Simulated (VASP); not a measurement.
# AlH3 (P1) in VASP: further runs

AlH3 is run at these levels: PBE; tasks: single point.

All numbers are computed with VASP 6.6.1; they aren't measurements. Logs are shortened: lines on timing, memory, paths and dates and some standing lists are left out, and cuts for length are marked.

**1. The cell of the first run**

The typed cell holds 8 atoms: a = 4.517 Å, b = 4.403 Å, c = 4.656 Å, α = 119.02°, β = 115.43°, γ = 58.60°.

**2. Single point, PBE**

INCAR reads:

```
SYSTEM = AlH3
  PREC = Accurate
  ENCUT = 520
  EDIFF = 1E-6
  ISMEAR = 0
  SIGMA = 0.1
  LREAL = .FALSE.
  LASPH = .TRUE.
  NELM = 100
  ALGO = Normal
  ISIF = 2
  LWAVE = .FALSE.
  LCHARG = .TRUE.
  GGA = PE
  LELF = .TRUE.
  LVHAR = .TRUE.
  NBANDS = 16
```

KPOINTS reads:

```
Automatic mesh
0
G
  4 4 4
  0 0 0
```

POSCAR reads:

```
AlH3
1.0
    2.2374160000      3.9207770000      0.1540040000
   -2.1253740000      3.8560890000     -0.0054930000
    0.1036980000     -2.5164650000      3.9159570000
Al H
2 6
Direct
    0.0173921049     -0.0018210558      0.9909275161
    0.5172694866      0.4756580116      0.5073593044
    0.8205100075      0.6543774062      0.7318994238
    0.2199449851      0.8451298539      0.6734034339
    0.6473330154      0.2468011591      0.7606947178
    0.1253027525      0.3801912615      0.2307492818
    0.7768092468      0.0598521400      0.2691926997
    0.3828719590      0.7441471042      0.2298410802
```

Potentials or basis: VASP PAW PBE potentials, release 64 (Al, H).

Launch:

```
$ cat potpaw_PBE.64/Al/POTCAR potpaw_PBE.64/H/POTCAR > POTCAR
$ mpirun -np 1 vasp_std > vasp.out
```

OUTCAR:

```text
SYSTEM = AlH3
   PREC = Accurate
   ENCUT = 520
   EDIFF = 1E-6
   ISMEAR = 0
   LREAL = .FALSE.
   LASPH = .TRUE.
   NELM = 100
   ISIF = 2
   GGA = PE

 ion  position               nearest neighbor table
   1  0.017  0.998  0.991-   5 1.68   6 1.70   8 1.71   4 1.74   3 1.80   7 1.87   2 3.06   2 3.14
                             2 3.18   2 3.27
   2  0.517  0.476  0.507-   4 1.56   3 1.64   5 1.64   7 1.69   6 1.81   8 1.87   1 3.06   1 3.14
                             1 3.18   1 3.27
   3  0.821  0.654  0.732-   2 1.64   1 1.80
   4  0.220  0.845  0.673-   2 1.56   1 1.74
   5  0.647  0.247  0.761-   2 1.64   1 1.68
   6  0.125  0.380  0.231-   1 1.70   2 1.81
   7  0.777  0.060  0.269-   2 1.69   1 1.87
   8  0.383  0.744  0.230-   1 1.71   2 1.87

  LATTYP: Found a triclinic cell.
 ALAT       =     8.1434918811
 B/A-ratio  =     0.5717413797
 C/A-ratio  =     1.3040450992
 COS(alpha) =     0.0176485916
 COS(beta)  =     0.4578758071
 COS(gamma) =     0.8811751328

  Lattice vectors:

 A1 = (   1.9179780000,   1.1768410000,  -7.8264210000)
 A2 = (  -0.1036980000,   2.5164650000,  -3.9159570000)
 A3 = (   8.5098400000,  -5.1310250000,  -3.7454740000)

Analysis of symmetry for initial positions (statically):
=====================================================================
 Subroutine PRICEL returns:
 Original cell was already a primitive cell.

 Routine SETGRP: Setting up the symmetry group for a
 triclinic supercell.

 Subroutine GETGRP returns: Found  1 space group operations
 (whereof  1 operations were pure point group operations)
 out of a pool of  2 trial point group operations.

The static configuration has the point symmetry C_1 .

Analysis of symmetry for dynamics (positions and initial velocities):
=====================================================================
 Subroutine PRICEL returns:
 Original cell was already a primitive cell.

 Routine SETGRP: Setting up the symmetry group for a
 triclinic supercell.

 Subroutine GETGRP returns: Found  1 space group operations
 (whereof  1 operations were pure point group operations)
 out of a pool of  2 trial point group operations.

The dynamic configuration has the point symmetry C_1 .

 Subroutine INISYM returns: Found  1 space group operations
 (whereof  1 operations are pure point group operations),
 and found     1 'primitive' translations

----------------------------------------------------------------------------------------

                                     Primitive cell

  volume of cell :      67.1467

  direct lattice vectors                    reciprocal lattice vectors
     2.237416000  3.920777000  0.154004000     0.224679128  0.123942160  0.073697778
    -2.125374000  3.856089000 -0.005493000    -0.234429188  0.130247035  0.089906999
     0.103698000 -2.516465000  3.915957000    -0.009164862 -0.004691610  0.252593199

  length of vectors
     4.516883868  4.403029320  4.655971284     0.266971407  0.282850849  0.252802947

  position of ions in fractional coordinates (direct lattice)
     0.017392105  0.998178944  0.990927516
     0.517269487  0.475658012  0.507359304
     0.820510007  0.654377406  0.731899424
     0.219944985  0.845129854  0.673403434
     0.647333015  0.246801159  0.760694718
     0.125302752  0.380191262  0.230749282
     0.776809247  0.059852140  0.269192700
     0.382871959  0.744147104  0.229841080

  ion indices of the primitive-cell ions
   primitive index   ion index
                 1           1
                 2           2
                 3           3
                 4           4
                 5           5
                 6           6
                 7           7
                 8           8

----------------------------------------------------------------------------------------

 KPOINTS: Automatic mesh

Automatic generation of k-mesh.
 Grid dimensions read from file:
 generate k-points for:    4    4    4

 Generating k-lattice:

  Cartesian coordinates                     Fractional coordinates (reciprocal lattice)
     0.056169782  0.030985540  0.018424445     0.250000000  0.000000000  0.000000000
    -0.058607297  0.032561759  0.022476750    -0.000000000  0.250000000  0.000000000
    -0.002291215 -0.001172902  0.063148300     0.000000000  0.000000000  0.250000000

  Length of vectors
     0.066742852  0.070712712  0.063200737

  Shift w.r.t. Gamma in fractional coordinates (k-lattice)
     0.000000000  0.000000000  0.000000000

 Subroutine IBZKPT returns following result:
 ===========================================

 Found     36 irreducible k-points:

 Following reciprocal coordinates:
            Coordinates               Weight
  0.000000  0.000000  0.000000      1.000000
  0.250000 -0.000000  0.000000      2.000000
  0.500000 -0.000000  0.000000      1.000000
 -0.000000  0.250000  0.000000      2.000000
  0.250000  0.250000  0.000000      2.000000
  0.500000  0.250000  0.000000      2.000000
[... 16 lines left out ...]
  0.000000 -0.250000  0.250000      2.000000
  0.250000 -0.250000  0.250000      2.000000
 [... further k-points ...]
   k-points           NKPTS =     36   k-points in BZ     NKDIM =     36   number of bands    NBANDS=     16
   number of dos      NEDOS =    301   number of ions     NIONS =      8
   total plane-waves  NPLWV =  46656
   dimension x,y,z NGX =    36 NGY =   36 NGZ =   36
   dimension x,y,z NGXF=    72 NGYF=   72 NGZF=   72
   ions per type =               2   6
   NGX,Y,Z   is equivalent  to a cutoff of  13.25, 13.59, 12.85 a.u.
   NGXF,Y,Z  is equivalent  to a cutoff of  26.50, 27.19, 25.71 a.u.
 SYSTEM =  AlH3
   PREC   = accura    normal or accurate (medium, high low for compatibility)
   ISTART =      0    job   : 0-new  1-cont  2-samecut
   ICHARG =      2    charge: 1-file 2-atom 10-const
   ISPIN  =      1    spin polarized calculation?
   LNONCOLLINEAR =      F non collinear calculations
   LSORBIT =      F    spin-orbit coupling
   LASPH  =      T    aspherical Exc in radial PAW
   ENCUT  =  520.0 eV  38.22 Ry    6.18 a.u.   8.40  8.19  8.66*2*pi/ulx,y,z
   NELM   =    100;   NELMIN=  2; NELMDL= -5     # of ELM steps
   EDIFF  = 0.1E-05   stopping-criterion for ELM
   LREAL  =      F    real-space projection
   EDIFFG = 0.1E-04   stopping-criterion for IOM
   NSW    =      0    number of steps for IOM
   IBRION =     -1    ionic relax: 0-MD 1-quasi-New 2-CG
   NFREE  =      0    steps in history (QN), initial steepest desc. (CG)
   ISIF   =      2    stress and relaxation
   ISYM   =      2    0-nonsym 1-usesym 2-fastsym
   POTIM  = 0.5000    time-step for ionic-motion
   TEBEG  =    0.0;   TEEND  =   0.0 temperature during run
   PSTRESS=    0.0 pullay stress
   NELECT =      12.0000    total number of electrons
   NUPDOWN=      -1.0000    fix difference up-down
   EMIN   =  10.00;   EMAX   =-10.00  energy-range for DOS
   EFERMI =   0.00;   METHOD = LEGACY
   ISMEAR =     0;   SIGMA  =   0.10  broadening in eV -4-tet -1-fermi 0-gaus
   EFERMI_NEDOS =   21; number of points for ismear=-14 and -15
   IALGO  =     38    algorithm
   IMIX   =      4    mixing-type and parameters
     AMIX     =   0.40;   BMIX     =  1.00
     AMIX_MAG =   1.60;   BMIX_MAG =  1.00
  volume/ion in A,a.u.               =       8.39        56.64
  Fermi-wavevector in a.u.,A,eV,Ry     =   0.922133  1.742579 11.569442  0.850330
  Thomas-Fermi vector in A             =   2.047627
   LORBIT       =      0    0 simple, 1 ext, 2 COOP (PROOUT), +10 PAW based schemes
   GGA     = PE    functional components
   LHFCALC =     F    Hartree Fock is set to
   AEXX    =    0.0000 exact exchange contribution
   IVDW    =     0    specifies the selected vdW correction
   LEPSILON=     F    determine dielectric tensor
   LRPA    =     F    only Hartree local field effects (RPA)
 non-spin polarized calculation
 Gauss-broadening in eV      SIGMA  =   0.10
  energy-cutoff  :      520.00
  volume of cell :       67.15
 maximum number of plane-waves:      1824
 NGX is ok and might be reduce to    36
   NGX = 17   NGY = 17   NGZ = 17

 number of electron      12.0000000 magnetization

 Free energy of the ion-electron system (eV)
  ---------------------------------------------------
  ext. energy  EPLUGINS =         0.00000000
  ---------------------------------------------------
  free energy    TOTEN  =       -27.35728050 eV

  energy without entropy =      -27.35728050  energy(sigma->0) =      -27.35728050

 E-fermi :   1.7468     XC(G=0):  -8.7861

 val. band max:        1.2788939156   @ k =  -0.0000   0.5000   0.5000
 cond. band min:       3.3634711143   @ k =   0.0000   0.0000   0.0000
 fundamental gap:      2.0845771987
 Fermi energy:         1.7467880035

 k-point     1 :       0.0000    0.0000    0.0000
  band No.  band energies     occupation
      1      -7.7810      2.00000
      2      -1.4957      2.00000
      3      -1.1181      2.00000
      4      -0.4444      2.00000
      5       0.7954      2.00000
      6       1.0058      2.00000
[... 8 lines left out ...]
     15      12.3307      0.00000
     16      17.3544      0.00000

 k-point     2 :       0.2500   -0.0000    0.0000
  band No.  band energies     occupation
      1      -7.1994      2.00000
      2      -3.0223      2.00000
      3      -1.1587      2.00000
      4      -0.6652      2.00000
      5       0.3309      2.00000
      6       0.7698      2.00000
[... 8 lines left out ...]
     15      12.7715      0.00000
     16      14.7326      0.00000
[... 387 lines left out ...]
      5      -0.7303      2.00000
      6       1.1979      2.00000
[... 8 lines left out ...]
     15      13.5428      0.00000
     16      14.9256      0.00000

 k-point    24 :       0.2500   -0.2500    0.2500
  band No.  band energies     occupation
      1      -5.7308      2.00000
      2      -4.3530      2.00000
      3      -2.3666      2.00000
      4      -1.5205      2.00000
      5      -0.7564      2.00000
      6       1.0488      2.00000
[... 8 lines left out ...]
     15      12.9394      0.00000
     16      15.2109      0.00000

 [... further k-points ...]

------------------------ aborting loop because EDIFF is reached ----------------------------------------

  FORCE on cell =-STRESS in cart. coord.  units (eV):
  Direction    XX          YY          ZZ          XY          YZ          ZX
  --------------------------------------------------------------------------------------
  -------------------------------------------------------------------------------------
  Total        2.6088268     -0.3158766      0.4469632     -0.0879507     -0.1631132     -1.4050785
  in kB       62.2488498     -7.5370867     10.6649254     -2.0985791     -3.8920223    -33.5263806
  external PRESSURE =      21.7922295 kB  Pullay stress =       0.0000000 kB

 VOLUME and BASIS-vectors are now :
 -----------------------------------------------------------------------------
  energy-cutoff  :      520.00
  volume of cell :       67.15
      direct lattice vectors                 reciprocal lattice vectors
     2.237416000  3.920777000  0.154004000     0.224679128  0.123942160  0.073697778
    -2.125374000  3.856089000 -0.005493000    -0.234429188  0.130247035  0.089906999
     0.103698000 -2.516465000  3.915957000    -0.009164862 -0.004691610  0.252593199

 POSITION                                       TOTAL-FORCE (eV/Angst)
 -----------------------------------------------------------------------------------
     -1.97983      1.42362      3.87762         0.184533     -0.707220      0.398711
      0.19901      2.58553      2.06385         0.500093      0.372684     -1.529267
      0.52092      3.89858      2.98885         0.421483      0.686307      0.411993
     -1.23428      2.42665      2.66625        -1.192539     -0.264862      0.942566
      1.00269      1.57547      3.07718        -0.101767     -0.438777      0.251125
     -0.50377      1.37666      0.92081         0.147861     -0.037284      0.026943
      1.63875      2.59908      1.17345        -0.116732      0.636162     -0.418600
     -0.70111      3.79227      0.95492         0.157069     -0.247010     -0.083471
 -----------------------------------------------------------------------------------
    total drift:                               -0.000022     -0.000058     -0.000067

  FREE ENERGIE OF THE ION-ELECTRON SYSTEM (eV)
  ---------------------------------------------------
  free  energy   TOTEN  =       -27.3572805040 eV

  energy  without entropy=      -27.3572805040  energy(sigma->0) =      -27.35728050
```

Run time: 16 s. Hardware: 1 thread of Intel Xeon 6975P-C (Granite Rapids), shared host; peak memory 0.2 GiB.

Results:

| Property | Result |
| --- | --- |
| Free energy | -27.3573 eV |
| Pressure | 2.2 GPa |
| Largest force | 1.652 eV/Å |
| Band gap on the k mesh | 2.08 eV, indirect (least direct gap 2.36 eV) |

Forces in eV/Å, atoms in the order of the input:
```
Al   0.185 -0.707  0.399
Al   0.500  0.373 -1.529
H    0.421  0.686  0.412
H   -1.193 -0.265  0.943
H   -0.102 -0.439  0.251
H    0.148 -0.037  0.027
H   -0.117  0.636 -0.419
H    0.157 -0.247 -0.083
```

Caveat: the k points lie up to 0.44 Å⁻¹ apart; forces of over 1 eV/Å act on the atoms, so gaps and moduli don't describe the material at rest.

**3. Single point, PBE**

INCAR reads:

```
ALGO = Normal
EDIFF = 1E-6
ENCUT = 520
GGA = PE
ISIF = 2
ISMEAR = 0
LASPH = T
LCHARG = F
LREAL = F
LWAVE = F
NBANDS = 16
NELM = 100
PREC = Accurate
SIGMA = 0.1
```

KPOINTS reads:

```
k-points
0
Gamma
  4 4 4
```

POSCAR reads:

```
AlH3
1.0
    2.2374160000      3.9207770000      0.1540040000
   -2.1253740000      3.8560890000     -0.0054930000
    0.1036980000     -2.5164650000      3.9159570000
Al H
2 6
Direct
    0.0217769182     -0.0096020028      0.9894706514
    0.5132998907      0.4820100205      0.5090279195
    0.8197210725      0.6861554634      0.7366770697
    0.1865084068      0.8950201045      0.6319945047
    0.6258321396      0.2630012797      0.7872788218
    0.1339011362      0.3676291720      0.2387600468
    0.8197045768      0.0140238666      0.2750084461
    0.3759953968      0.7429132208      0.2203931318
```

Potentials or basis: VASP PAW PBE potentials, release 64 (Al, H).

Launch:

```
$ cat potpaw_PBE.64/Al/POTCAR potpaw_PBE.64/H/POTCAR > POTCAR
$ mpirun -np 1 vasp_std > vasp.out
```

Wall time 14 s (1 thread of Intel Xeon 6975P-C (Granite Rapids), shared host); peak memory 0.2 GiB.

It converged, with:

- Free energy: -27.0760 eV
- Pressure: -0.6 GPa
- Largest force: 1.412 eV/Å
- Band gap on the k mesh: 1.89 eV, indirect (least direct gap 2.48 eV)

Forces in eV/Å, atoms in the order of the input:
```
Al  -0.185 -0.069  0.089
Al   0.784  0.211 -0.914
H    0.573 -0.360 -0.377
H   -0.231 -0.612  1.252
H   -0.358  0.279 -0.246
H    0.070  0.176  0.097
H   -1.250  0.582  0.013
H    0.597 -0.207  0.086
```

Stress tensor (GPa, compression positive):
```
 2.11  0.16 -1.69
 0.16 -3.30  2.10
-1.69  2.10 -0.62
```

Levels at points of the mesh, in eV from the valence-band top:
```csv
k point,band 3,band 4,band 5,band 6,band 7,band 8,band 9,band 10
"(0.00, 0.00, 0.00)",-1.98,-1.87,-0.92,-0.59,1.89,4.67,5.16,5.54
"(0.50, 0.00, 0.00)",-2.37,-2.16,-1.44,-1.03,3.06,3.49,5.96,7.00
"(0.00, 0.50, 0.00)",-2.87,-2.56,-1.69,-1.28,2.70,3.46,6.19,7.66
"(0.50, 0.50, 0.00)",-4.27,-3.23,-2.43,-1.40,5.52,5.87,7.30,7.64
"(0.00, 0.00, 0.50)",-2.27,-1.86,-1.42,-0.68,3.86,4.50,6.60,6.95
"(0.50, 0.00, 0.50)",-4.26,-3.69,-3.56,-0.17,4.14,6.28,7.06,7.62
"(0.00, 0.50, 0.50)",-4.22,-3.64,-3.19,0.00,4.59,6.50,6.75,8.00
"(0.50, 0.50, 0.50)",-2.52,-2.35,-1.52,-1.27,2.75,3.79,6.68,7.36
```

Caveat: the k points lie up to 0.44 Å⁻¹ apart; forces of over 1 eV/Å act on the atoms, so gaps and moduli don't describe the material at rest. A k mesh can miss the band edges.
